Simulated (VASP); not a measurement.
# Re (P6_3/mmc) in VASP: notebook, part 2 of 2

VASP 6.6.1. Earlier steps stand in the parts before.

**3. Single point, PBE**

The input, INCAR:

```
PREC = Accurate ; ENCUT = 520
EDIFF = 1E-7 ; ISMEAR = -1
SIGMA = 0.03 ; LREAL = F
LASPH = T ; NELM = 60
ALGO = Fast ; ISIF = 2
LWAVE = F ; LCHARG = F
GGA = PE ; NBANDS = 14
```

The input, KPOINTS:

```
Automatic mesh
0
Gamma
  6 6 3
```

The input, POSCAR:

```
Re
1.0
    2.7608000000      0.0000000000      0.0000000000
   -1.3804000000      2.3909229348      0.0000000000
    0.0000000000      0.0000000000      4.4582000000
Re
2
Direct
    0.6666666667      0.3333333333      0.7500000000
    0.3333333333      0.6666666667      0.2500000000
```

Potentials or basis: VASP PAW PBE potentials, release 64 (Re).

The run is started by

```bash
> cat potpaw_PBE.64/Re/POTCAR > POTCAR
> mpirun -np 1 vasp_std > vasp.out
```

OUTCAR:

```text
PREC = Accurate
   ENCUT = 520
   EDIFF = 1E-7
   ISMEAR = -1
   LREAL = F
   LASPH = T
   NELM = 60
   ISIF = 2
   GGA = PE

 ion  position               nearest neighbor table
   1  0.667  0.333  0.750-   2 2.74   2 2.74   2 2.74   2 2.74   2 2.74   2 2.74
   2  0.333  0.667  0.250-   1 2.74   1 2.74   1 2.74   1 2.74   1 2.74   1 2.74

  LATTYP: Found a hexagonal cell.
 ALAT       =     2.7608000000
 C/A-ratio  =     1.6148217908

  Lattice vectors:

 A1 = (   2.7608000000,   0.0000000000,   0.0000000000)
 A2 = (  -1.3804000000,   2.3909229348,   0.0000000000)
 A3 = (   0.0000000000,   0.0000000000,   4.4582000000)

Analysis of symmetry for initial positions (statically):
=====================================================================
 Subroutine PRICEL returns:
 Original cell was already a primitive cell.

 Routine SETGRP: Setting up the symmetry group for a
 hexagonal supercell.

 Subroutine GETGRP returns: Found 24 space group operations
 (whereof 12 operations were pure point group operations)
 out of a pool of 24 trial point group operations.

The static configuration has the point symmetry D_3d.
[... 166 lines left out ...]
      5       6.3152      2.00000
      6       7.1266      2.00000
      7       7.1266      2.00000
      8       8.0827      0.00001
      9       8.0827      0.00001
     10       8.5114      0.00000
     11      11.2535      0.00000
     12      11.2535      0.00000
     13      17.9084      0.00000
     14      22.0246      0.00000
[... 207 lines left out ...]
      1       3.4775      2.00000
      2       3.4775      2.00000
      3       3.4934      2.00000
      4       4.4768      2.00000
      5       5.7267      2.00000
      6       5.7267      2.00000
      7       7.6756      1.33857
      8       8.9623      0.00000
      9      11.2311      0.00000
     10      11.2311      0.00000
     11      15.9796      0.00000
     12      15.9796      0.00000
     13      18.9695      0.00000
     14      20.0349      0.00000

------------------------ aborting loop because EDIFF is reached ----------------------------------------

  FORCE on cell =-STRESS in cart. coord.  units (eV):
  Direction    XX          YY          ZZ          XY          YZ          ZX
  --------------------------------------------------------------------------------------
  -------------------------------------------------------------------------------------
  Total        1.4076695      1.4076695      0.3152342      0.0000000      0.0000000      0.0000000
  in kB       76.6392453     76.6392453     17.1626326      0.0000000      0.0000000      0.0000000
  external PRESSURE =      56.8137077 kB  Pullay stress =       0.0000000 kB

 VOLUME and BASIS-vectors are now :
 -----------------------------------------------------------------------------
  energy-cutoff  :      520.00
  volume of cell :       29.43
      direct lattice vectors                 reciprocal lattice vectors
     2.760800000  0.000000000  0.000000000     0.362213851  0.209124264  0.000000000
    -1.380400000  2.390922935  0.000000000     0.000000000  0.418248529  0.000000000
     0.000000000  0.000000000  4.458200000     0.000000000  0.000000000  0.224305774

 POSITION                                       TOTAL-FORCE (eV/Angst)
 -----------------------------------------------------------------------------------
      1.38040      0.79697      3.34365        -0.000000      0.000000      0.000000
     -0.00000      1.59395      1.11455         0.000000     -0.000000      0.000000
 -----------------------------------------------------------------------------------
    total drift:                               -0.000000      0.000000     -0.000000

  FREE ENERGIE OF THE ION-ELECTRON SYSTEM (eV)
  ---------------------------------------------------
  free  energy   TOTEN  =       -24.8718889584 eV

  energy  without entropy=      -24.8590439822  energy(sigma->0) =      -24.86546647
```

Wall time 9 s (1 thread of AMD EPYC 7R13 (Zen 3), shared host); peak memory 0.12 GiB.

Results:

```
Free energy            : -24.8719 eV
Pressure               : 5.7 GPa
Band gap on the k mesh : zero (bands 7 and 8 overlap by 2.99 eV)
```

Stress tensor (GPa, compression positive):
```
7.66 0.00 0.00
0.00 7.66 0.00
0.00 0.00 1.72
```

Caveat: the k points lie up to 0.47 Å⁻¹ apart, too coarse for converged energies and pressures of a metal; spin-orbit coupling is left out, which moves the levels of the heavy elements.

**4. Single point, PBEsol+D3(BJ)**

This run uses another cell than the first one, of 14.27 Å³/atom.

The input, INCAR:

```
PREC = Accurate
ENCUT = 520
EDIFF = 1E-7
ISMEAR = -1
SIGMA = 0.05
LREAL = F
LASPH = T
NELM = 100
ALGO = Normal
ISIF = 2
LWAVE = F
LCHARG = F
GGA = PS
IVDW = 12
NBANDS = 14
```

The input, KPOINTS:

```
regular mesh
0
Gamma
  11 11 6
```

The input, POSCAR:

```
Re
1.0
    2.7323914333      0.0000000000      0.0000000000
   -1.3661957166      2.3663203943      0.0000000000
    0.0000000000      0.0000000000      4.4144336018
Re
2
Direct
    0.6666666667      0.3333333333      0.7500000000
    0.3333333333      0.6666666667      0.2500000000
```

The run is started by

```bash
> cat potpaw_PBE.64/Re/POTCAR > POTCAR
> mpirun -np 1 vasp_std > vasp.out
```

Wall time 20 s (1 thread of AMD EPYC 7R13 (Zen 3), shared host); peak memory 0.13 GiB.

It converged, with:

```yaml
Free_energy: -28.1406 eV
Pressure: 0.2 GPa
Band_gap_on_the_k_mesh: zero (bands 7 and 8 overlap by 3.24 eV)
Dispersion_energy_per_atom: -0.708 eV
```

Stress tensor (GPa, compression positive):
```
0.22 0.00 0.00
0.00 0.22 0.00
0.00 0.00 0.09
```

Levels at points of the mesh, in eV from the Fermi level:
```
           k point  band 4  band 5  band 6  band 7  band 8  band 9  band 10  band 11
(0.00, 0.00, 0.00)   -1.68   -1.68   -0.80   -0.80    0.18    0.18     0.67     3.50
(0.00, 0.00, 0.50)   -2.49   -1.81   -1.81   -1.81   -1.81    2.66     2.66     2.66
```

Caveat: the PAW data sets were made with another functional, which shifts forces and pressure a little; spin-orbit coupling is left out, which moves the levels of the heavy elements.

**5. Single point, PBE**

The input, INCAR:

```
SYSTEM = Re
ALGO     = Normal         ! electronic algorithm
EDIFF    = 1E-6           ! SCF threshold, eV
ENCUT    = 520            ! plane-wave cutoff, eV
GGA      = PE             ! functional
ISIF     = 2              ! what is computed and relaxed
ISMEAR   = 0              ! smearing method
LASPH    = .TRUE.         ! aspherical terms in the spheres
LCHARG   = .TRUE.         ! write CHGCAR
LELF     = .TRUE.         ! ELF
LREAL    = .FALSE.        ! projectors in reciprocal space
LVHAR    = .TRUE.       
LWAVE    = .FALSE.        ! write WAVECAR
NBANDS   = 14             ! bands
NELM     = 100            ! most SCF steps
PREC     = Accurate       ! precision mode
SIGMA    = 0.028000000000000004 ! smearing width, eV
```

The input, KPOINTS:

```
k-points
0
G
  11 11 6
  0 0 0
```

The input, POSCAR:

```
Re
1.0
    2.7608000000      0.0000000000      0.0000000000
   -1.3804000000      2.3909229348      0.0000000000
    0.0000000000      0.0000000000      4.4582000000
Re
2
Direct
    0.6666666667      0.3333333333      0.7500000000
    0.3333333333      0.6666666667      0.2500000000
```

The run is started by

```bash
> cat potpaw_PBE.64/Re/POTCAR > POTCAR
> mpirun -np 1 vasp_std > vasp.out
```

Wall time 25 s (1 thread of AMD EPYC 7R13 (Zen 3), shared host); peak memory 0.14 GiB.

The run converged. Its results:

* Free energy: -24.8403 eV
* Pressure: 5.4 GPa
* Band gap on the k mesh: zero (bands 7 and 8 overlap by 3.05 eV)

Stress tensor (GPa, compression positive):
```
5.75 0.00 0.00
0.00 5.75 0.00
0.00 0.00 4.80
```

Levels at points of the mesh, in eV from the Fermi level:
| k point | band 4 | band 5 | band 6 | band 7 | band 8 | band 9 | band 10 | band 11 |
| --- | --- | --- | --- | --- | --- | --- | --- | --- |
| (0.00, 0.00, 0.00) | -1.60 | -1.60 | -0.76 | -0.76 | 0.16 | 0.16 | 0.59 | 3.34 |
| (0.00, 0.00, 0.50) | -2.41 | -1.73 | -1.73 | -1.73 | -1.73 | 2.52 | 2.52 | 2.52 |

Caveat: the cell stands under pressure; spin-orbit coupling is left out, which moves the levels of the heavy elements.

**6. Single point, PBE**

This run uses another cell than the first one, of 14.96 Å³/atom.

The input, INCAR:

```
  ALGO = Normal
  EDIFF = 1E-7
  ENCUT = 520
  GGA = PE
  ISIF = 2
  ISMEAR = -1
  LASPH = T
  LCHARG = F
  LREAL = F
  LWAVE = F
  NBANDS = 14
  NELM = 60
  PREC = Accurate
  SIGMA = 0.05
```

The input, KPOINTS:

```
k-points
0
Gamma
  11 11 6
```

The input, POSCAR:

```
Re
1.0
    2.7750352766      0.0000000000      0.0000000000
   -1.3875176383      2.4032510460      0.0000000000
    0.0000000000      0.0000000000      4.4850477963
Re
2
Direct
    0.6666666667      0.3333333333      0.7500000000
    0.3333333333      0.6666666667      0.2500000000
```

Potentials or basis: VASP PAW PBE potentials, release 64 (Re).

The run is started by

```bash
> cat potpaw_PBE.64/Re/POTCAR > POTCAR
> mpirun -np 1 vasp_std > vasp.out
```

Run time: 27 s. Hardware: 1 thread of AMD EPYC 7R13 (Zen 3), shared host; peak memory 0.14 GiB.

Results (log left out):

```
Free energy            : -24.8538 eV
Pressure               : -0.7 GPa
Band gap on the k mesh : zero (bands 7 and 8 overlap by 2.96 eV)
```

Stress tensor (GPa, compression positive):
```
-0.59  0.00  0.00
 0.00 -0.59  0.00
 0.00  0.00 -0.78
```

Levels at points of the mesh, in eV from the Fermi level:
```
           k point  band 5  band 6  band 7  band 8  band 9  band 10
(0.00, 0.00, 0.00)   -1.54   -0.73   -0.73    0.19    0.19     0.57
(0.00, 0.00, 0.50)   -1.67   -1.67   -1.67   -1.67    2.48     2.48
```

Caveat: spin-orbit coupling is left out, which moves the levels of the heavy elements.

**7. The runs side by side**

| level | potentials or basis | spin | cell | k mesh | cutoff (eV) | smearing | gap on the mesh (eV) | pressure (GPa) |
| --- | --- | --- | --- | --- | --- | --- | --- | --- |
| LDA | VASP PAW LDA potentials, release 64 (Re_sv_GW) | non-collinear, zero start, SOC | a = 2.761, b = 2.761, c = 4.458 Å, angles 90.0, 90.0, 120.0°, 2 atoms | 11 × 11 × 6 | 560 | fermi-dirac 0.05 eV | - | -9.1 |
| PBE | VASP PAW PBE potentials, release 64 (Re) | off | a = 2.761, b = 2.761, c = 4.458 Å, angles 90.0, 90.0, 120.0°, 2 atoms | 6 × 6 × 3 | 520 | fermi-dirac 0.03 eV | none | 5.7 |
| PBEsol+D3(BJ) | VASP PAW PBE potentials, release 64 (Re) | off | a = 2.732, b = 2.732, c = 4.414 Å, angles 90.0, 90.0, 120.0°, 2 atoms | 11 × 11 × 6 | 520 | fermi-dirac 0.05 eV | none | 0.2 |
| PBE | VASP PAW PBE potentials, release 64 (Re) | off | a = 2.761, b = 2.761, c = 4.458 Å, angles 90.0, 90.0, 120.0°, 2 atoms | 11 × 11 × 6 | 520 | gaussian 0.028 eV | none | 5.4 |
| PBE | VASP PAW PBE potentials, release 64 (Re) | off | a = 2.775, b = 2.775, c = 4.485 Å, angles 90.0, 90.0, 120.0°, 2 atoms | 11 × 11 × 6 | 520 | fermi-dirac 0.05 eV | none | -0.7 |

Alike in all rows: task single point.

Caveats: some runs use coarse meshes; spin-orbit coupling is left out, which moves the levels of the heavy elements (at least some runs); the cell stands under tension (at least some runs); the PAW data sets were made with another functional, which shifts forces and pressure a little (at least some runs); the cell stands under pressure (at least some runs).

Total energies depend on the potentials used, so only differences within one code and one set of settings carry meaning.
